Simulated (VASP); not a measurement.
# CaB6 (Pm-3m) in VASP: single point with PBE

Aim: the single point of CaB6 with PBE.

All numbers are computed with VASP 6.6.1; they aren't measurements. Logs are shortened: lines on timing, memory, paths and dates and some standing lists are left out, and cuts for length are marked.

### Step 1. The cell of the first run

It takes space group Pm-3m (No. 221, cubic). Conventional cell: a = 4.148 Å, b = 4.148 Å, c = 4.148 Å, α = 90.00°, β = 90.00°, γ = 90.00°. Within 4.2 Å of Ca (site symmetry m-3m) lie 24 B at 3.05 Å and 6 Ca at 4.15 Å. B (site symmetry 4mm) has 5 B at 1.67 to 1.75 Å within 2.2 Å.

### Step 2. Single point, PBE

INCAR

```
SYSTEM = CaB6
ALGO     = Normal         ! electronic algorithm
EDIFF    = 1E-6           ! SCF threshold, eV
ENCUT    = 500            ! plane-wave cutoff, eV
GGA      = PE             ! functional
GGA_COMPAT= .False.      
ISIF     = 2              ! what is computed and relaxed
ISMEAR   = 0              ! smearing method
LASPH    = .True.         ! aspherical terms in the spheres
LCHARG   = .True.         ! write CHGCAR
LELF     = .True.         ! ELF
LREAL    = .False.        ! projectors in reciprocal space
LVHAR    = .True.       
LWAVE    = .False.        ! write WAVECAR
NBANDS   = 23             ! bands
NELM     = 120            ! most SCF steps
PREC     = Accurate       ! precision mode
SIGMA    = 0.01           ! smearing width, eV
```

KPOINTS

```
k-points
0
Gamma
  8 8 8
  0 0 0
```

POSCAR

```
CaB6
1.0
    4.1477387696      0.0000000000      0.0000000000
    0.0000000000      4.1477387696      0.0000000000
    0.0000000000      0.0000000000      4.1477387696
Ca B
1 6
Direct
    0.5000000000      0.5000000000      0.5000000000
    0.0000000000      0.0000000000      0.2982062650
    0.0000000000      0.0000000000      0.7017937350
    0.2982062650      0.0000000000      0.0000000000
    0.7017937350      0.0000000000      0.0000000000
    0.0000000000      0.2982062650      0.0000000000
    0.0000000000      0.7017937350      0.0000000000
```

Potentials or basis: VASP PAW PBE potentials, release 64 (Ca_sv, B).

Command:

```console
cat potpaw_PBE.64/Ca_sv/POTCAR potpaw_PBE.64/B/POTCAR > POTCAR
mpirun -np 1 vasp_std > vasp.out
```

OUTCAR:

```text
SYSTEM = CaB6
   EDIFF = 1E-6
   ENCUT = 500
   GGA = PE
   ISIF = 2
   ISMEAR = 0
   LASPH = .True.
   LREAL = .False.
   NELM = 120
   PREC = Accurate

 ion  position               nearest neighbor table
   1  0.500  0.500  0.500-
   2  0.000  0.000  0.298-   3 1.67   4 1.75   5 1.75   6 1.75   7 1.75
   3  0.000  0.000  0.702-   2 1.67   4 1.75   5 1.75   6 1.75   7 1.75
   4  0.298  0.000  0.000-   5 1.67   3 1.75   2 1.75   6 1.75   7 1.75
   5  0.702  0.000  0.000-   4 1.67   3 1.75   2 1.75   6 1.75   7 1.75
   6  0.000  0.298  0.000-   7 1.67   3 1.75   4 1.75   5 1.75   2 1.75
   7  0.000  0.702  0.000-   6 1.67   3 1.75   4 1.75   5 1.75   2 1.75

  LATTYP: Found a simple cubic cell.
 ALAT       =     4.1477387696

  Lattice vectors:

 A1 = (   4.1477387696,   0.0000000000,   0.0000000000)
 A2 = (   0.0000000000,   4.1477387696,   0.0000000000)
 A3 = (   0.0000000000,   0.0000000000,   4.1477387696)

Analysis of symmetry for initial positions (statically):
=====================================================================
 Subroutine PRICEL returns:
 Original cell was already a primitive cell.

 Routine SETGRP: Setting up the symmetry group for a
 simple cubic supercell.

 Subroutine GETGRP returns: Found 48 space group operations
 (whereof 48 operations were pure point group operations)
 out of a pool of 48 trial point group operations.

The static configuration has the point symmetry O_h .

Analysis of symmetry for dynamics (positions and initial velocities):
=====================================================================
 Subroutine PRICEL returns:
 Original cell was already a primitive cell.

 Routine SETGRP: Setting up the symmetry group for a
 simple cubic supercell.

 Subroutine GETGRP returns: Found 48 space group operations
 (whereof 48 operations were pure point group operations)
 out of a pool of 48 trial point group operations.

The dynamic configuration has the point symmetry O_h .

 Subroutine INISYM returns: Found 48 space group operations
 (whereof 48 operations are pure point group operations),
 and found     1 'primitive' translations

----------------------------------------------------------------------------------------

                                     Primitive cell

  volume of cell :      71.3566

  direct lattice vectors                    reciprocal lattice vectors
     4.147738770  0.000000000  0.000000000     0.241095222  0.000000000  0.000000000
     0.000000000  4.147738770  0.000000000     0.000000000  0.241095222  0.000000000
     0.000000000  0.000000000  4.147738770     0.000000000  0.000000000  0.241095222

  length of vectors
     4.147738770  4.147738770  4.147738770     0.241095222  0.241095222  0.241095222

  position of ions in fractional coordinates (direct lattice)
     0.500000000  0.500000000  0.500000000
     0.000000000  0.000000000  0.298206265
     0.000000000  0.000000000  0.701793735
     0.298206265  0.000000000  0.000000000
     0.701793735  0.000000000  0.000000000
     0.000000000  0.298206265  0.000000000
     0.000000000  0.701793735  0.000000000

  ion indices of the primitive-cell ions
   primitive index   ion index
                 1           1
                 2           2
                 3           3
                 4           4
                 5           5
                 6           6
                 7           7

----------------------------------------------------------------------------------------

 KPOINTS: k-points

Automatic generation of k-mesh.
 Grid dimensions read from file:
 generate k-points for:    8    8    8

 Generating k-lattice:

  Cartesian coordinates                     Fractional coordinates (reciprocal lattice)
     0.030136903  0.000000000  0.000000000     0.125000000  0.000000000  0.000000000
     0.000000000  0.030136903  0.000000000     0.000000000  0.125000000  0.000000000
     0.000000000  0.000000000  0.030136903     0.000000000  0.000000000  0.125000000

  Length of vectors
     0.030136903  0.030136903  0.030136903

  Shift w.r.t. Gamma in fractional coordinates (k-lattice)
     0.000000000  0.000000000  0.000000000

 Subroutine IBZKPT returns following result:
 ===========================================

 Found     35 irreducible k-points:

 Following reciprocal coordinates:
            Coordinates               Weight
  0.000000  0.000000  0.000000      1.000000
  0.125000  0.000000  0.000000      6.000000
  0.250000  0.000000  0.000000      6.000000
  0.375000  0.000000  0.000000      6.000000
  0.500000  0.000000  0.000000      3.000000
  0.125000  0.125000  0.000000     12.000000
[... 16 lines left out ...]
  0.375000  0.375000  0.125000     24.000000
  0.500000  0.375000  0.125000     24.000000
 [... further k-points ...]
   k-points           NKPTS =     35   k-points in BZ     NKDIM =     35   number of bands    NBANDS=     23
   number of dos      NEDOS =    301   number of ions     NIONS =      7
   total plane-waves  NPLWV =  27000
   dimension x,y,z NGX =    30 NGY =   30 NGZ =   30
   dimension x,y,z NGXF=    60 NGYF=   60 NGZF=   60
   ions per type =               1   6
   NGX,Y,Z   is equivalent  to a cutoff of  12.02, 12.02, 12.02 a.u.
   NGXF,Y,Z  is equivalent  to a cutoff of  24.05, 24.05, 24.05 a.u.
 SYSTEM =  CaB6
   PREC   = accura    normal or accurate (medium, high low for compatibility)
   ISTART =      0    job   : 0-new  1-cont  2-samecut
   ICHARG =      2    charge: 1-file 2-atom 10-const
   ISPIN  =      1    spin polarized calculation?
   LNONCOLLINEAR =      F non collinear calculations
   LSORBIT =      F    spin-orbit coupling
   LASPH  =      T    aspherical Exc in radial PAW
   ENCUT  =  500.0 eV  36.75 Ry    6.06 a.u.   7.56  7.56  7.56*2*pi/ulx,y,z
   NELM   =    120;   NELMIN=  2; NELMDL= -5     # of ELM steps
   EDIFF  = 0.1E-05   stopping-criterion for ELM
   LREAL  =      F    real-space projection
   EDIFFG = 0.1E-04   stopping-criterion for IOM
   NSW    =      0    number of steps for IOM
   IBRION =     -1    ionic relax: 0-MD 1-quasi-New 2-CG
   NFREE  =      0    steps in history (QN), initial steepest desc. (CG)
   ISIF   =      2    stress and relaxation
   ISYM   =      2    0-nonsym 1-usesym 2-fastsym
   POTIM  = 0.5000    time-step for ionic-motion
   TEBEG  =    0.0;   TEEND  =   0.0 temperature during run
   PSTRESS=    0.0 pullay stress
   NELECT =      28.0000    total number of electrons
   NUPDOWN=      -1.0000    fix difference up-down
   EMIN   =  10.00;   EMAX   =-10.00  energy-range for DOS
   EFERMI =   0.00;   METHOD = LEGACY
   ISMEAR =     0;   SIGMA  =   0.01  broadening in eV -4-tet -1-fermi 0-gaus
   EFERMI_NEDOS =   21; number of points for ismear=-14 and -15
   IALGO  =     38    algorithm
   IMIX   =      4    mixing-type and parameters
     AMIX     =   0.40;   BMIX     =  1.00
     AMIX_MAG =   1.60;   BMIX_MAG =  1.00
  volume/ion in A,a.u.               =      10.19        68.79
  Fermi-wavevector in a.u.,A,eV,Ry     =   1.198531  2.264896 19.544466  1.436478
  Thomas-Fermi vector in A             =   2.334418
   LORBIT       =      0    0 simple, 1 ext, 2 COOP (PROOUT), +10 PAW based schemes
   GGA     = PE    functional components
   LHFCALC =     F    Hartree Fock is set to
   AEXX    =    0.0000 exact exchange contribution
   IVDW    =     0    specifies the selected vdW correction
   LEPSILON=     F    determine dielectric tensor
   LRPA    =     F    only Hartree local field effects (RPA)
 non-spin polarized calculation
 Gauss-broadening in eV      SIGMA  =   0.01
  energy-cutoff  :      500.00
  volume of cell :       71.36
 maximum number of plane-waves:      1856
   NGX = 15   NGY = 15   NGZ = 15

 number of electron      28.0000002 magnetization

 Free energy of the ion-electron system (eV)
  ---------------------------------------------------
  ext. energy  EPLUGINS =         0.00000000
  ---------------------------------------------------
  free energy    TOTEN  =       -45.01515850 eV

  energy without entropy =      -45.01515850  energy(sigma->0) =      -45.01515850

 E-fermi :   4.6821     XC(G=0): -10.5646

 val. band max:        4.6486946589   @ k =   0.3750   0.0000   0.0000
 cond. band min:       4.7144114389   @ k =   0.5000   0.0000   0.0000
 fundamental gap:      0.0657167800
 Fermi energy:         4.6820592660

 k-point     1 :       0.0000    0.0000    0.0000
  band No.  band energies     occupation
      1     -36.5273      2.00000
      2     -17.5108      2.00000
      3     -17.5108      2.00000
      4     -17.5108      2.00000
      5      -9.7856      2.00000
      6      -2.2138      2.00000
[... 15 lines left out ...]
     22       9.3775      0.00000
     23      10.5203      0.00000

 k-point     2 :       0.1250    0.0000    0.0000
  band No.  band energies     occupation
      1     -36.5270      2.00000
      2     -17.5193      2.00000
      3     -17.5098      2.00000
      4     -17.5098      2.00000
      5      -9.7346      2.00000
      6      -2.9958      2.00000
[... 15 lines left out ...]
     22       9.2411      0.00000
     23      10.0190      0.00000

 k-point     3 :       0.2500    0.0000    0.0000
  band No.  band energies     occupation
      1     -36.5262      2.00000
      2     -17.5398      2.00000
      3     -17.5074      2.00000
      4     -17.5074      2.00000
      5      -9.6031      2.00000
      6      -3.9128      2.00000
[... 15 lines left out ...]
     22       9.6808      0.00000
     23      10.0790      0.00000

 k-point     4 :       0.3750    0.0000    0.0000
  band No.  band energies     occupation
      1     -36.5254      2.00000
      2     -17.5602      2.00000
      3     -17.5051      2.00000
      4     -17.5051      2.00000
      5      -9.4569      2.00000
      6      -4.5600      2.00000
[... 15 lines left out ...]
     22      10.7054      0.00000
     23      10.8000      0.00000

 k-point     5 :       0.5000    0.0000    0.0000
  band No.  band energies     occupation
      1     -36.5250      2.00000
      2     -17.5686      2.00000
      3     -17.5041      2.00000
      4     -17.5041      2.00000
      5      -9.3908      2.00000
      6      -4.7960      2.00000
[... 15 lines left out ...]
     22      11.2008      0.00000
     23      11.2008      0.00000

 k-point     6 :       0.1250    0.1250    0.0000
  band No.  band energies     occupation
      1     -36.5267      2.00000
      2     -17.5190      2.00000
      3     -17.5174      2.00000
      4     -17.5088      2.00000
      5      -9.6861      2.00000
      6      -3.1113      2.00000
[... 15 lines left out ...]
     22       9.6657      0.00000
     23      10.1805      0.00000

 k-point     7 :       0.2500    0.1250    0.0000
  band No.  band energies     occupation
      1     -36.5259      2.00000
      2     -17.5385      2.00000
      3     -17.5155      2.00000
      4     -17.5065      2.00000
      5      -9.5613      2.00000
      6      -3.8584      2.00000
[... 353 lines left out ...]
     22      10.8799      0.00000
     23      11.2208      0.00000

 k-point    21 :       0.3750    0.2500    0.1250
  band No.  band energies     occupation
      1     -36.5239      2.00000
      2     -17.5531      2.00000
      3     -17.5306      2.00000
      4     -17.5095      2.00000
      5      -9.3028      2.00000
      6      -4.2208      2.00000
[... 15 lines left out ...]
     22      10.9665      0.00000
     23      11.4447      0.00000

 k-point    22 :       0.5000    0.2500    0.1250
  band No.  band energies     occupation
      1     -36.5236      2.00000
      2     -17.5609      2.00000
      3     -17.5293      2.00000
      4     -17.5085      2.00000
      5      -9.2521      2.00000
      6      -4.4305      2.00000
[... 15 lines left out ...]
     22      10.9258      0.00000
     23      11.6487      0.00000

 k-point    23 :       0.3750    0.3750    0.1250
  band No.  band energies     occupation
      1     -36.5231      2.00000
      2     -17.5499      2.00000
      3     -17.5484      2.00000
      4     -17.5071      2.00000
      5      -9.2089      2.00000
      6      -4.0481      2.00000
[... 15 lines left out ...]
     22      11.6044      0.00000
     23      12.0894      0.00000

 k-point    24 :       0.5000    0.3750    0.1250
  band No.  band energies     occupation
      1     -36.5228      2.00000
      2     -17.5568      2.00000
      3     -17.5475      2.00000
      4     -17.5061      2.00000
      5      -9.1674      2.00000
      6      -4.1885      2.00000
[... 15 lines left out ...]
     22      11.5116      0.00000
     23      12.5398      0.00000

 [... further k-points ...]
[... 5 lines left out ...]
  --------------------------------------------------------------------------------------
  -------------------------------------------------------------------------------------
  Total        0.0599950      0.0599950      0.0599950      0.0000000     -0.0000000      0.0000000
  in kB        1.3470744      1.3470744      1.3470744      0.0000000     -0.0000000      0.0000000
  external PRESSURE =       1.3470744 kB  Pullay stress =       0.0000000 kB

 VOLUME and BASIS-vectors are now :
 -----------------------------------------------------------------------------
  energy-cutoff  :      500.00
  volume of cell :       71.36
      direct lattice vectors                 reciprocal lattice vectors
     4.147738770  0.000000000  0.000000000     0.241095222  0.000000000  0.000000000
     0.000000000  4.147738770  0.000000000     0.000000000  0.241095222  0.000000000
     0.000000000  0.000000000  4.147738770     0.000000000  0.000000000  0.241095222

 POSITION                                       TOTAL-FORCE (eV/Angst)
 -----------------------------------------------------------------------------------
      2.07387      2.07387      2.07387         0.000000      0.000000     -0.000000
      0.00000      0.00000      1.23688         0.000000      0.000000      0.016523
      0.00000      0.00000      2.91086        -0.000000     -0.000000     -0.016523
      1.23688      0.00000      0.00000         0.016523     -0.000000     -0.000000
      2.91086      0.00000      0.00000        -0.016523      0.000000      0.000000
      0.00000      1.23688      0.00000        -0.000000      0.016523     -0.000000
      0.00000      2.91086      0.00000         0.000000     -0.016523      0.000000
 -----------------------------------------------------------------------------------
    total drift:                                0.000000      0.000000     -0.000000

  FREE ENERGIE OF THE ION-ELECTRON SYSTEM (eV)
  ---------------------------------------------------
  free  energy   TOTEN  =       -45.0151584970 eV

  energy  without entropy=      -45.0151584951  energy(sigma->0) =      -45.01515850
```

Run time: 50 s. Hardware: 1 thread of Intel Xeon (Emerald Rapids), shared host; peak memory 0.19 GiB.

Results:

```yaml
Free_energy: -45.0152 eV
Pressure: 0.1 GPa
Largest_force: 0.017 eV/Å
Band_gap_on_the_k_mesh: 0.07 eV (least direct gap 0.14 eV)
```

Forces in eV/Å, atoms in the order of the input:
```
Ca   0.000  0.000  0.000
B    0.000  0.000  0.017
B    0.000  0.000 -0.017
B    0.017  0.000  0.000
B   -0.017  0.000  0.000
B    0.000  0.017  0.000
B    0.000 -0.017  0.000
```

A k mesh can miss the band edges.
